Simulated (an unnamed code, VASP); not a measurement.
## Two plane-wave programs on ZrAlPd3

```
CELL_PARAMETERS angstrom
4.12459 0.00000 0.00000
0.00000 4.12459 0.00000
0.00000 0.00000 4.12459
ATOMIC_POSITIONS crystal
Zr 0.00000 0.00000 0.00000
Al 0.50000 0.50000 0.50000
Pd 0.00000 0.50000 0.50000
Pd 0.50000 0.00000 0.50000
Pd 0.50000 0.50000 0.00000
```

Alike in both runs: task relaxation of cell and atoms; functional r2SCAN; k mesh 4 × 4 × 4; occupations gaussian, width 0.1 eV; no spin polarisation.

|  | VASP | unnamed code |
| --- | --- | --- |
| version | VASP 6.6.1 | unnamed code |
| potentials or method | VASP PAW PBE potentials, release 64 (Zr_sv, Al, Pd), cutoff 600 eV | scalar-relativistic, plane waves, PAW |
| valence electrons in the cell | 45 | 69 |

|  | VASP | unnamed code | unnamed code less VASP |
| --- | --- | --- | --- |
| gap on the k mesh at the Fermi level, each at its own relaxed structure (eV) | none | none | - |
| relaxed volume (Å³/atom) | 18.27 | 18.24 | -0.032 |
| relaxed length of the cell vector where the two differ most in proportion (Å) | 4.504 | 4.501 | -0.0026 |

VASP's potentials were made for PBE, not for r2SCAN. A gap of «none» marks a metal or a gap that the smearing closes. VASP's potentials hold 45 valence electrons a cell and the unnamed code's 69, so a difference there can come from the potentials and not from the codes.

The k mesh is coarse, so the values compare programs but aren't converged. Noted on VASP's run: the volume moved by over 15 %.

Cost of the runs:

|  | VASP | unnamed code |
| --- | --- | --- |
| wall time | not given | 37 s |
| run on | 1 core | 1 thread |
| processor | Intel Xeon 6975P-C (Granite Rapids) | Arm Neoverse V1 |
| launch command | `mpirun -np 1 vasp_std > vasp.out` | `dft run input.yaml --threads 1 --pin off --max-ram 2560MiB --backend cpu --events-out ev --progress --plain --runs-dir out` |

Each time is that of a single run on a shared host, so it is rough. The unnamed code's time covers its whole relaxation, of 6 steps. The unnamed code was a development build. These times show the scale of the cost.
